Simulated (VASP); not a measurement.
# Be3Se2O (P6mm) in VASP: single point with PBE

Aim: the single point of Be3Se2O with PBE.

All numbers are computed with VASP 6.6.1; they aren't measurements. Logs are shortened: lines on timing, memory, paths and dates and some standing lists are left out, and cuts for length are marked.

## Step 1: The cell of the first run

It takes space group P6mm (No. 183, hexagonal). Conventional cell: a = 4.530 Å, b = 4.530 Å, c = 5.251 Å, α = 90.00°, β = 90.00°, γ = 120.00°. Be (site symmetry 2mm) has 4 Be at 2.26 Å and 2 O at 2.27 Å and 4 Se at 2.87 to 3.00 Å within 3.0 Å. Within 3.4 Å of Se (site symmetry 3m) lie 3 Se at 2.62 Å and 6 Be at 2.87 to 3.00 Å. O (site symmetry 6mm) has 6 Be at 2.27 Å within 3.0 Å.

The cell was generated, and may not be a known phase.

## Step 2: Single point, PBE, collinear spin, ferromagnetic start

The input, INCAR:

```
SYSTEM = Be3Se2O
ALGO = Normal ; EDIFF = 1E-6
ENCUT = 600 ; GGA = PE
GGA_COMPAT = .FALSE. ; ISIF = 2
ISMEAR = 0 ; ISPIN = 2
LASPH = .TRUE. ; LCHARG = .FALSE.
LORBIT = 11 ; LREAL = .FALSE.
LWAVE = .FALSE. ; MAGMOM = 0 0 0 0 0 1
NBANDS = 25 ; NELM = 200
PREC = Accurate ; SIGMA = 0.1
```

The input, KPOINTS:

```
k-points
0
G
  6 6 4
  0 0 0
```

The input, POSCAR:

```
Be3Se2O
1.0
    4.5296885100      0.0000000000      0.0000000000
   -2.2648442500      3.9228253200      0.0000000000
    0.0000000000      0.0000000000      5.2514369900
Be Se O
3 2 1
Direct
    0.5000000000      0.0000000000      0.7561486800
    0.0000000000      0.5000000000      0.7561486800
    0.5000000000      0.5000000000      0.7561486800
    0.3333333300      0.6666666700      0.2423220100
    0.6666666700      0.3333333300      0.2423220100
    0.0000000000      0.0000000000      0.7155707100
```

Potentials or basis: VASP PAW PBE potentials, release 64 (Be, Se, O).

Launch:

```bash
> cat potpaw_PBE.64/Be/POTCAR potpaw_PBE.64/Se/POTCAR potpaw_PBE.64/O/POTCAR > POTCAR
> mpirun -np 1 vasp_std > vasp.out
```

OUTCAR:

```text
SYSTEM = Be3Se2O
   EDIFF = 1E-6
   ENCUT = 600
   GGA = PE
   ISIF = 2
   ISMEAR = 0
   ISPIN = 2
   LASPH = .TRUE.
   LORBIT = 11
   LREAL = .FALSE.
   NELM = 200
   PREC = Accurate

 ion  position               nearest neighbor table
   1  0.500  0.000  0.756-   3 2.26   3 2.26   2 2.26   2 2.26
   2  0.000  0.500  0.756-   3 2.26   3 2.26   1 2.26   1 2.26
   3  0.500  0.500  0.756-   1 2.26   1 2.26   2 2.26   2 2.26
   4  0.333  0.667  0.242-   5 2.62   5 2.62   5 2.62
   5  0.667  0.333  0.242-   4 2.62   4 2.62   4 2.62
   6  0.000  0.000  0.716-

  LATTYP: Found a hexagonal cell.
 ALAT       =     4.5296885100
 C/A-ratio  =     1.1593373316

  Lattice vectors:

 A1 = (   4.5296885100,   0.0000000000,   0.0000000000)
 A2 = (  -2.2648442500,   3.9228253200,   0.0000000000)
 A3 = (   0.0000000000,   0.0000000000,   5.2514369900)

Analysis of symmetry for initial positions (statically):
=====================================================================
 Subroutine PRICEL returns:
 Original cell was already a primitive cell.

 Routine SETGRP: Setting up the symmetry group for a
 hexagonal supercell.

 Subroutine GETGRP returns: Found 12 space group operations
 (whereof 12 operations were pure point group operations)
 out of a pool of 24 trial point group operations.

The static configuration has the point symmetry C_6v.

Analysis of symmetry for dynamics (positions and initial velocities):
=====================================================================
 Subroutine PRICEL returns:
 Original cell was already a primitive cell.

 Routine SETGRP: Setting up the symmetry group for a
 hexagonal supercell.

 Subroutine GETGRP returns: Found 12 space group operations
 (whereof 12 operations were pure point group operations)
 out of a pool of 24 trial point group operations.

The dynamic configuration has the point symmetry C_6v.

Analysis of structural, dynamic, and magnetic symmetry:
=====================================================================
 Subroutine PRICEL returns:
 Original cell was already a primitive cell.

 Routine SETGRP: Setting up the symmetry group for a
 hexagonal supercell.

 Subroutine GETGRP returns: Found 12 space group operations
 (whereof 12 operations were pure point group operations)
 out of a pool of 24 trial point group operations.

The overall configuration has the point symmetry C_6v.
[... 134 lines left out ...]
 spin polarized calculation
 Gauss-broadening in eV      SIGMA  =   0.10
  energy-cutoff  :      600.00
  volume of cell :       93.31
 maximum number of plane-waves:      3135
   NGX = 19   NGY = 19   NGZ = 21

 number of electron      24.0000004 magnetization      -0.0119260

 number of electron      24.0000004 magnetization       0.0059345

 Free energy of the ion-electron system (eV)
  ---------------------------------------------------
  ext. energy  EPLUGINS =         0.00000000
  ---------------------------------------------------
  free energy    TOTEN  =       -21.39019912 eV

  energy without entropy =      -21.36492459  energy(sigma->0) =      -21.37756186

 E-fermi :   3.7386     XC(G=0):  -9.4711

 val. band max:        3.7261765929   @ k =   0.1667   0.1667   0.5000
 cond. band min:       3.7720735261   @ k =   0.3333   0.1667   0.5000
 fundamental gap:      0.0458969331
 Fermi energy:         3.7385746993

 spin component 1

 k-point     1 :       0.0000    0.0000    0.0000
  band No.  band energies     occupation
      1     -13.4443      1.00000
      2     -11.7706      1.00000
      3      -7.0098      1.00000
      4      -2.2832      1.00000
      5      -1.2779      1.00000
      6      -1.2779      1.00000
[... 556 lines left out ...]
     23      13.9187      0.00000
     24      14.0357      0.00000
 Fermi energy:         3.7385746993

 spin component 2

 k-point     1 :       0.0000    0.0000    0.0000
  band No.  band energies     occupation
      1     -13.4437      1.00000
      2     -11.7685      1.00000
      3      -7.0077      1.00000
      4      -2.2822      1.00000
      5      -1.2757      1.00000
      6      -1.2757      1.00000
[... 556 lines left out ...]
     23      13.9191      0.00000
     24      14.0365      0.00000
 [bands above 24 left out]

------------------------ aborting loop because EDIFF is reached ----------------------------------------

  FORCE on cell =-STRESS in cart. coord.  units (eV):
  Direction    XX          YY          ZZ          XY          YZ          ZX
  --------------------------------------------------------------------------------------
  -------------------------------------------------------------------------------------
  Total       -4.9164387     -4.9164387     -1.6733858     -0.0000000      0.0000000     -0.0000000
  in kB      -84.4142464    -84.4142464    -28.7316922     -0.0000001      0.0000000     -0.0000000
  external PRESSURE =     -65.8533950 kB  Pullay stress =       0.0000000 kB

 VOLUME and BASIS-vectors are now :
 -----------------------------------------------------------------------------
  energy-cutoff  :      600.00
  volume of cell :       93.31
      direct lattice vectors                 reciprocal lattice vectors
     4.529688510  0.000000000  0.000000000     0.220765732  0.127459155  0.000000000
    -2.264844250  3.922825320  0.000000000     0.000000000  0.254918310  0.000000000
     0.000000000  0.000000000  5.251436990     0.000000000  0.000000000  0.190424069

 POSITION                                       TOTAL-FORCE (eV/Angst)
 -----------------------------------------------------------------------------------
      2.26484      0.00000      3.97087         0.000000      0.000000     -0.255482
     -1.13242      1.96141      3.97087         0.000000      0.000000     -0.255482
      1.13242      1.96141      3.97087         0.000000      0.000000     -0.255482
     -0.00000      2.61522      1.27254         0.000000     -0.000000      0.044024
      2.26484      1.30761      1.27254        -0.000000      0.000000      0.044024
      0.00000      0.00000      3.75777         0.000000     -0.000000      0.678399
 -----------------------------------------------------------------------------------
    total drift:                                0.000000      0.000000      0.000454

  FREE ENERGIE OF THE ION-ELECTRON SYSTEM (eV)
  ---------------------------------------------------
  free  energy   TOTEN  =       -21.3901991219 eV

  energy  without entropy=      -21.3649245932  energy(sigma->0) =      -21.37756186

 total charge

# of ion       s       p       d       tot
------------------------------------------
    1        0.375   0.429   0.000   0.804
    2        0.375   0.429   0.000   0.804
    3        0.375   0.429   0.000   0.804
    4        1.544   2.106   0.062   3.713
    5        1.544   2.106   0.062   3.713
    6        1.580   3.225   0.000   4.805
--------------------------------------------------
tot          5.793   8.724   0.124  14.641

 magnetization (x)

# of ion       s       p       d       tot
------------------------------------------
    1        0.000   0.000   0.000   0.000
    2        0.000   0.000   0.000   0.000
    3        0.000   0.000   0.000   0.000
    4        0.000   0.001   0.000   0.002
    5        0.000   0.001   0.000   0.002
    6        0.000   0.000   0.000   0.000
--------------------------------------------------
tot          0.000   0.003   0.000   0.003
```

OSZICAR:

```text
N       E                     dE             d eps       ncg     rms          rms(c)
DAV:   1     0.960958683912E+02    0.96096E+02   -0.10738E+04  2100   0.902E+02
DAV:   2    -0.143256247136E+02   -0.11042E+03   -0.10375E+03  2603   0.173E+02
DAV:   3    -0.231455051055E+02   -0.88199E+01   -0.86626E+01  2743   0.507E+01
DAV:   4    -0.232416011918E+02   -0.96096E-01   -0.95928E-01  2454   0.552E+00
DAV:   5    -0.232421978848E+02   -0.59669E-03   -0.59660E-03  2796   0.470E-01    0.109E+01
DAV:   6    -0.218755148661E+02    0.13667E+01   -0.11276E+01  2635   0.182E+01    0.808E+00
DAV:   7    -0.214716231222E+02    0.40389E+00   -0.56732E+00  2594   0.803E+00    0.376E+00
DAV:   8    -0.213904395589E+02    0.81184E-01   -0.42461E-01  2553   0.321E+00    0.157E+00
DAV:   9    -0.213908128764E+02   -0.37332E-03   -0.41519E-02  2423   0.109E+00    0.474E-01
DAV:  10    -0.213902037026E+02    0.60917E-03   -0.40075E-03  2547   0.338E-01    0.131E-01
DAV:  11    -0.213902054734E+02   -0.17708E-05   -0.15210E-03  2449   0.189E-01    0.846E-02
DAV:  12    -0.213902171906E+02   -0.11717E-04   -0.14212E-04  2586   0.593E-02    0.521E-02
DAV:  13    -0.213902021166E+02    0.15074E-04   -0.23366E-04  2519   0.731E-02    0.241E-02
DAV:  14    -0.213901983552E+02    0.37615E-05   -0.40521E-05  2404   0.321E-02    0.394E-03
DAV:  15    -0.213901991219E+02   -0.76674E-06   -0.38612E-06  2403   0.103E-02
   1 F= -.21390199E+02 E0= -.21377562E+02  d E =-.252745E-01  mag=     0.0047
```

It took 2.7 min on 1 thread of Intel Xeon 8481C, shared host; peak memory 0.32 GiB.

What came out:

| Property | Result |
| --- | --- |
| Free energy | -21.3902 eV |
| Pressure | -6.6 GPa |
| Largest force | 0.678 eV/Å |
| Band gap on the k mesh | zero (filled and empty bands overlap) |
| Net moment | 0.01 μB per cell |
| Valence electrons inside the program's atomic spheres | Be 0.80; Se 3.71; O 4.80 |

Forces on the atoms (eV/Å):
```
Be   0.000  0.000 -0.255
Be   0.000  0.000 -0.255
Be   0.000  0.000 -0.255
Se   0.000  0.000  0.044
Se   0.000  0.000  0.044
O    0.000  0.000  0.678
```

Caveat: the stress differs along the axes, from -8 to -3 GPa.

The gap in the log of VASP goes by the Fermi energy; the results here count the filled bands.